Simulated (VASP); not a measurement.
# B (Fd-3m) in VASP: notebook

Runs on B. Level: PBE. Tasks: single point, relaxation of cell and atoms.

All numbers are computed with VASP 6.6.1; they aren't measurements. Logs are shortened: lines on timing, memory, paths and dates and some standing lists are left out, and cuts for length are marked.

### 1 The cell of the first run

It takes space group Fd-3m (No. 227, cubic). The conventional cell has a = 4.052 Å, b = 4.052 Å, c = 4.052 Å, α = 90.00°, β = 90.00°, γ = 90.00°. Within 2.3 Å of B (site symmetry -43m) lie 4 B at 1.75 Å.

### 2 Single point, PBE

INCAR reads:

```
PREC = Accurate ; ENCUT = 520
EDIFF = 1E-7 ; ISMEAR = -1
SIGMA = 0.05 ; LREAL = F
LASPH = T ; NELM = 80
ALGO = Normal ; ISIF = 2
LWAVE = F ; LCHARG = T
GGA = PE ; LELF = T
LVHAR = T ; NBANDS = 10
```

KPOINTS reads:

```
regular mesh
0
Gamma
  16 16 16
```

POSCAR reads:

```
B
1.0
    0.0000000000      2.0261364330      2.0261364330
    2.0261364330      0.0000000000      2.0261364330
    2.0261364330      2.0261364330      0.0000000000
B
2
Direct
    0.0000000000      0.0000000000      0.0000000000
    0.2500000000      0.2500000000      0.2500000000
```

Potentials or basis: VASP PAW PBE potentials, release 64 (B).

Run with:

```bash
> cat potpaw_PBE.64/B/POTCAR > POTCAR
> mpirun -np 1 vasp_std > vasp.out
```

OUTCAR:

```text
PREC = Accurate
   ENCUT = 520
   EDIFF = 1E-7
   ISMEAR = -1
   LREAL = F
   LASPH = T
   NELM = 80
   ISIF = 2
   GGA = PE

 ion  position               nearest neighbor table
   1  0.000  0.000  0.000-   2 1.75   2 1.75   2 1.75   2 1.75
   2  0.250  0.250  0.250-   1 1.75   1 1.75   1 1.75   1 1.75

  LATTYP: Found a face centered cubic cell.
 ALAT       =     4.0522728660

  Lattice vectors:

 A1 = (   0.0000000000,   2.0261364330,   2.0261364330)
 A2 = (   2.0261364330,   0.0000000000,   2.0261364330)
 A3 = (   2.0261364330,   2.0261364330,   0.0000000000)

Analysis of symmetry for initial positions (statically):
=====================================================================
 Subroutine PRICEL returns:
 Original cell was already a primitive cell.

 Routine SETGRP: Setting up the symmetry group for a
 face centered cubic supercell.

 Subroutine GETGRP returns: Found 48 space group operations
 (whereof 24 operations were pure point group operations)
 out of a pool of 48 trial point group operations.

The static configuration has the point symmetry T_d .
 The point group associated with its full space group is O_h .

Analysis of symmetry for dynamics (positions and initial velocities):
=====================================================================
 Subroutine PRICEL returns:
 Original cell was already a primitive cell.

 Routine SETGRP: Setting up the symmetry group for a
 face centered cubic supercell.

 Subroutine GETGRP returns: Found 48 space group operations
 (whereof 24 operations were pure point group operations)
 out of a pool of 48 trial point group operations.

The dynamic configuration has the point symmetry T_d .
 The point group associated with its full space group is O_h .

 Subroutine INISYM returns: Found 48 space group operations
 (whereof 24 operations are pure point group operations),
 and found     1 'primitive' translations

----------------------------------------------------------------------------------------

                                     Primitive cell

  volume of cell :      16.6355

  direct lattice vectors                    reciprocal lattice vectors
     0.000000000  2.026136433  2.026136433    -0.246775090  0.246775090  0.246775090
     2.026136433  0.000000000  2.026136433     0.246775090 -0.246775090  0.246775090
     2.026136433  2.026136433  0.000000000     0.246775090  0.246775090 -0.246775090

  length of vectors
     2.865389623  2.865389623  2.865389623     0.427426993  0.427426993  0.427426993

  position of ions in fractional coordinates (direct lattice)
     0.000000000  0.000000000  0.000000000
     0.250000000  0.250000000  0.250000000

  ion indices of the primitive-cell ions
   primitive index   ion index
                 1           1
                 2           2

----------------------------------------------------------------------------------------

 KPOINTS: regular mesh

Automatic generation of k-mesh.
 Grid dimensions read from file:
 generate k-points for:   16   16   16

 Generating k-lattice:

  Cartesian coordinates                     Fractional coordinates (reciprocal lattice)
    -0.015423443  0.015423443  0.015423443     0.062500000  0.000000000  0.000000000
     0.015423443 -0.015423443  0.015423443     0.000000000  0.062500000  0.000000000
     0.015423443  0.015423443 -0.015423443     0.000000000  0.000000000  0.062500000

  Length of vectors
     0.026714187  0.026714187  0.026714187

  Shift w.r.t. Gamma in fractional coordinates (k-lattice)
     0.000000000  0.000000000  0.000000000

 Subroutine IBZKPT returns following result:
 ===========================================

 Found    145 irreducible k-points:

 Following reciprocal coordinates:
            Coordinates               Weight
  0.000000  0.000000  0.000000      1.000000
  0.062500  0.000000  0.000000      8.000000
  0.125000  0.000000  0.000000      8.000000
  0.187500  0.000000  0.000000      8.000000
  0.250000  0.000000  0.000000      8.000000
  0.312500  0.000000  0.000000      8.000000
[... 16 lines left out ...]
 -0.125000  0.062500  0.000000     24.000000
 -0.062500  0.062500  0.000000     12.000000
 [... further k-points ...]
   k-points           NKPTS =    145   k-points in BZ     NKDIM =    145   number of bands    NBANDS=     10
   number of dos      NEDOS =    301   number of ions     NIONS =      2
   total plane-waves  NPLWV =  13824
   dimension x,y,z NGX =    24 NGY =   24 NGZ =   24
   dimension x,y,z NGXF=    48 NGYF=   48 NGZF=   48
   ions per type =               2
   NGX,Y,Z   is equivalent  to a cutoff of  13.92, 13.92, 13.92 a.u.
   NGXF,Y,Z  is equivalent  to a cutoff of  27.85, 27.85, 27.85 a.u.
 SYSTEM =  unknown system
   PREC   = accura    normal or accurate (medium, high low for compatibility)
   ISTART =      0    job   : 0-new  1-cont  2-samecut
   ICHARG =      2    charge: 1-file 2-atom 10-const
   ISPIN  =      1    spin polarized calculation?
   LNONCOLLINEAR =      F non collinear calculations
   LSORBIT =      F    spin-orbit coupling
   LASPH  =      T    aspherical Exc in radial PAW
   ENCUT  =  520.0 eV  38.22 Ry    6.18 a.u.   5.33  5.33  5.33*2*pi/ulx,y,z
   NELM   =     80;   NELMIN=  2; NELMDL= -5     # of ELM steps
   EDIFF  = 0.1E-06   stopping-criterion for ELM
   LREAL  =      F    real-space projection
   EDIFFG = 0.1E-05   stopping-criterion for IOM
   NSW    =      0    number of steps for IOM
   IBRION =     -1    ionic relax: 0-MD 1-quasi-New 2-CG
   NFREE  =      0    steps in history (QN), initial steepest desc. (CG)
   ISIF   =      2    stress and relaxation
   ISYM   =      2    0-nonsym 1-usesym 2-fastsym
   POTIM  = 0.5000    time-step for ionic-motion
   TEBEG  =    0.0;   TEEND  =   0.0 temperature during run
   PSTRESS=    0.0 pullay stress
   NELECT =       6.0000    total number of electrons
   NUPDOWN=      -1.0000    fix difference up-down
   EMIN   =  10.00;   EMAX   =-10.00  energy-range for DOS
   EFERMI =   0.00;   METHOD = LEGACY
   ISMEAR =    -1;   SIGMA  =   0.05  broadening in eV -4-tet -1-fermi 0-gaus
   EFERMI_NEDOS =   21; number of points for ismear=-14 and -15
   IALGO  =     38    algorithm
   IMIX   =      4    mixing-type and parameters
     AMIX     =   0.40;   BMIX     =  1.00
     AMIX_MAG =   1.60;   BMIX_MAG =  1.00
  volume/ion in A,a.u.               =       8.32        56.13
  Fermi-wavevector in a.u.,A,eV,Ry     =   1.165324  2.202142 18.476429  1.357979
  Thomas-Fermi vector in A             =   2.301851
   LORBIT       =      0    0 simple, 1 ext, 2 COOP (PROOUT), +10 PAW based schemes
   GGA     = PE    functional components
   LHFCALC =     F    Hartree Fock is set to
   AEXX    =    0.0000 exact exchange contribution
   IVDW    =     0    specifies the selected vdW correction
   LEPSILON=     F    determine dielectric tensor
   LRPA    =     F    only Hartree local field effects (RPA)
 non-spin polarized calculation
  energy-cutoff  :      520.00
  volume of cell :       16.64
 maximum number of plane-waves:       464
 NGX is ok and might be reduce to    24
   NGX = 11   NGY = 11   NGZ = 11

 number of electron       6.0000000 magnetization

 Free energy of the ion-electron system (eV)
  ---------------------------------------------------
  ext. energy  EPLUGINS =         0.00000000
  ---------------------------------------------------
  free energy    TOTEN  =       -11.51986186 eV

  energy without entropy =      -11.51290641  energy(sigma->0) =      -11.51638413

 E-fermi :   3.7557     XC(G=0): -11.1965

 val. band max:        3.7117004222   @ k =  -0.2500   0.3125   0.1250
 cond. band min:       3.7575646522   @ k =   0.5000   0.2500   0.0625
 fundamental gap:      0.0458642300
 Fermi energy:         3.7557298378

 k-point     1 :       0.0000    0.0000    0.0000
  band No.  band energies     occupation
      1      -9.1226      2.00000
      2       7.7806      0.00000
      3       7.7806      0.00000
      4       7.7806      0.00000
      5      11.9241      0.00000
      6      11.9241      0.00000
      7      11.9241      0.00000
      8      20.2643      0.00000
      9      22.5184      0.00000
     10      26.7163      0.00000

 k-point     2 :       0.0625    0.0000    0.0000
  band No.  band energies     occupation
      1      -9.0379      2.00000
      2       7.1559      0.00000
      3       7.6125      0.00000
      4       7.6125      0.00000
      5      12.1446      0.00000
      6      12.1446      0.00000
      7      12.3530      0.00000
      8      20.2480      0.00000
      9      22.6722      0.00000
     10      25.4915      0.00000

 k-point     3 :       0.1250    0.0000    0.0000
  band No.  band energies     occupation
      1      -8.7843      2.00000
      2       5.7690      0.00000
      3       7.2112      0.00000
      4       7.2112      0.00000
      5      12.6748      0.00000
      6      12.6748      0.00000
      7      13.1744      0.00000
      8      20.1989      0.00000
      9      23.0558      0.00000
     10      24.3192      0.00000

 k-point     4 :       0.1875    0.0000    0.0000
  band No.  band energies     occupation
      1      -8.3629      2.00000
      2       4.1220      0.00132
      3       6.7403      0.00000
      4       6.7403      0.00000
      5      13.2709      0.00000
      6      13.2709      0.00000
      7      13.9529      0.00000
      8      20.1131      0.00000
      9      23.4822      0.00000
     10      23.6456      0.00000
[... 222 lines left out ...]
 k-point    22 :      -0.1875    0.0625    0.0000
  band No.  band energies     occupation
      1      -8.1108      2.00000
      2       3.5830      1.93868
      3       5.7864      0.00000
      4       6.9170      0.00000
      5      13.1211      0.00000
      6      13.9845      0.00000
      7      14.3685      0.00000
      8      19.7395      0.00000
      9      22.5481      0.00000
     10      23.6908      0.00000

 k-point    23 :      -0.1250    0.0625    0.0000
  band No.  band energies     occupation
      1      -8.5874      2.00000
      2       5.2291      0.00000
      3       6.2445      0.00000
      4       7.3563      0.00000
      5      12.5697      0.00000
      6      13.3803      0.00000
      7      13.7069      0.00000
      8      19.9540      0.00000
      9      23.0440      0.00000
     10      23.3140      0.00000

 k-point    24 :      -0.0625    0.0625    0.0000
  band No.  band energies     occupation
      1      -8.8970      2.00000
      2       6.6075      0.00000
      3       6.8207      0.00000
      4       7.6383      0.00000
      5      12.1665      0.00000
      6      12.6956      0.00000
      7      12.9411      0.00000
      8      20.1595      0.00000
      9      22.9074      0.00000
     10      24.0645      0.00000

 [... further k-points ...]
[... 5 lines left out ...]
  --------------------------------------------------------------------------------------
  -------------------------------------------------------------------------------------
  Total       -0.0001107     -0.0001107     -0.0001107      0.0000000      0.0000000      0.0000000
  in kB       -0.0106592     -0.0106592     -0.0106592      0.0000000      0.0000000      0.0000000
  external PRESSURE =      -0.0106592 kB  Pullay stress =       0.0000000 kB

 VOLUME and BASIS-vectors are now :
 -----------------------------------------------------------------------------
  energy-cutoff  :      520.00
  volume of cell :       16.64
      direct lattice vectors                 reciprocal lattice vectors
     0.000000000  2.026136433  2.026136433    -0.246775090  0.246775090  0.246775090
     2.026136433  0.000000000  2.026136433     0.246775090 -0.246775090  0.246775090
     2.026136433  2.026136433  0.000000000     0.246775090  0.246775090 -0.246775090

 POSITION                                       TOTAL-FORCE (eV/Angst)
 -----------------------------------------------------------------------------------
      0.00000      0.00000      0.00000         0.000000      0.000000      0.000000
      1.01307      1.01307      1.01307        -0.000000     -0.000000     -0.000000
 -----------------------------------------------------------------------------------
    total drift:                               -0.000000      0.000000      0.000000

  FREE ENERGIE OF THE ION-ELECTRON SYSTEM (eV)
  ---------------------------------------------------
  free  energy   TOTEN  =       -11.5198618581 eV

  energy  without entropy=      -11.5129064074  energy(sigma->0) =      -11.51638413
```

Wall time 26 s (1 thread of Intel Xeon 6975P-C, shared host); peak memory 0.14 GiB.

What came out:

| Property | Result |
| --- | --- |
| Free energy | -11.5199 eV |
| Pressure | 0.0 GPa |
| Band gap on the k mesh | zero (band 3 reaches 7.78 eV, above the bottom of band 4 at 0.61 eV) |

### 3 Single point, PBE

INCAR reads:

```
SYSTEM = B
PREC = Accurate
ENCUT = 520
EDIFF = 1E-6
ISMEAR = -1
SIGMA = 0.05
LREAL = .False.
LASPH = .True.
NELM = 60
ALGO = Normal
ISIF = 2
LWAVE = .False.
LCHARG = .False.
GGA = PE
NBANDS = 10
```

KPOINTS reads:

```
regular mesh
0
Gamma
  16 16 16
  0 0 0
```

POSCAR is that of step 2.

Potentials or basis: VASP PAW PBE potentials, release 64 (B).

Run with:

```bash
> cat potpaw_PBE.64/B/POTCAR > POTCAR
> mpirun -np 1 vasp_std > vasp.out
```

Run time: 25 s. Hardware: 1 thread of Intel Xeon 6975P-C, shared host; peak memory 0.14 GiB.

Results (log left out):

- Free energy: -11.5199 eV
- Pressure: 0.0 GPa
- Band gap on the k mesh: zero (band 3 reaches 7.78 eV, above the bottom of band 4 at 0.61 eV)

Levels at points of the mesh, in eV from the Fermi level:
| k point | band 1 | band 2 | band 3 | band 4 | band 5 | band 6 |
| --- | --- | --- | --- | --- | --- | --- |
| (0.00, 0.00, 0.00) | -12.88 | 4.02 | 4.02 | 4.02 | 8.17 | 8.17 |
| (0.50, 0.00, 0.00) | -8.04 | -7.00 | 1.69 | 1.69 | 10.23 | 10.23 |
| (0.50, 0.50, 0.00) | -5.96 | -5.96 | -1.29 | -1.29 | 7.19 | 7.19 |

### 4 Relaxation of cell and atoms, PBE

This run uses another cell than the first one, of 11.12 Å³/atom, 1.337 times its volume.

INCAR reads:

```
PREC = Accurate
ENCUT = 600
EDIFF = 1E-6
ISMEAR = -1
SIGMA = 0.05
LREAL = False
LASPH = True
NELM = 80
ALGO = Normal
ISIF = 3
LWAVE = False
LCHARG = False
GGA = PE
IBRION = 2
NSW = 100
EDIFFG = -0.005
```

KPOINTS reads:

```
regular mesh
0
Gamma
  16 16 16
```

POSCAR reads:

```
B
1.0
    0.0000000000      2.2322827293      2.2322827293
    2.2322827293      0.0000000000      2.2322827293
    2.2322827293      2.2322827293      0.0000000000
B
2
Direct
    0.0000000000      0.0000000000      0.0000000000
    0.2500000000      0.2500000000      0.2500000000
```

Run with:

```bash
> cat potpaw_PBE.64/B/POTCAR > POTCAR
> mpirun -np 1 vasp_std > vasp.out
```

It took 3.6 min on 1 thread of Intel Xeon 6975P-C, shared host; peak memory 0.16 GiB.

It converged, with:

- Free energy: -11.5231 eV
- Relaxed volume: 8.32 Å³/atom
- Relaxed cell: a = 2.866 Å, b = 2.866 Å, c = 2.866 Å, α = 60.00°, β = 60.00°, γ = 60.00°
- Space group after relaxing (to 0.05 Å): Fd-3m (No. 227)
- Energy gained by relaxing: 333.8 meV/atom
- Ionic steps: 16
- Pressure after relaxing: 0.0 GPa
- Band gap on the k mesh: zero (band 3 reaches 7.78 eV, above the bottom of band 4 at 0.61 eV)

Step by step:
```tsv
step	energy change (eV)	largest force (eV/Å)	pressure (GPa)	volume (Å³)
1	0.0000	0.0000	-30.49	22.25
2	-0.6576	0.0000	6.15	16.10
3	-0.6677	0.0000	0.25	16.62
4	-0.6675	0.0000	-0.83	16.72
5	-0.6675	0.0000	-0.81	16.72
6	-0.6675	0.0000	-0.75	16.71
7	-0.6675	0.0000	-0.74	16.71
8	-0.6675	0.0000	-0.74	16.71
9	-0.6675	0.0000	-0.74	16.71
10	-0.6675	0.0000	-0.73	16.71
11	-0.6675	0.0000	-0.71	16.71
12	-0.6675	0.0000	-0.67	16.70
13	-0.6676	0.0000	-0.60	16.70
14	-0.6676	0.0000	-0.46	16.68
15	-0.6677	0.0000	-0.12	16.65
16	-0.6677	0.0000	-0.03	16.64
```

Final structure:
```
B
1.0
     0.00000    2.02633    2.02633
     2.02633    0.00000    2.02633
     2.02633    2.02633    0.00000
B
2
Direct
  0.00000 0.00000 0.00000
  0.25000 0.25000 0.25000
```

Levels at points of the mesh, in eV from the Fermi level:
```
           k point  band 1  band 2  band 3  band 4  band 5  band 6
(0.00, 0.00, 0.00)  -12.88    4.02    4.02    4.02    8.17    8.17
(0.50, 0.00, 0.00)   -8.04   -7.00    1.69    1.69   10.23   10.23
(0.50, 0.50, 0.00)   -5.96   -5.96   -1.29   -1.29    7.19    7.19
```

Caveat: the volume moved by over 15 % at a fixed basis, so the end points are rough.
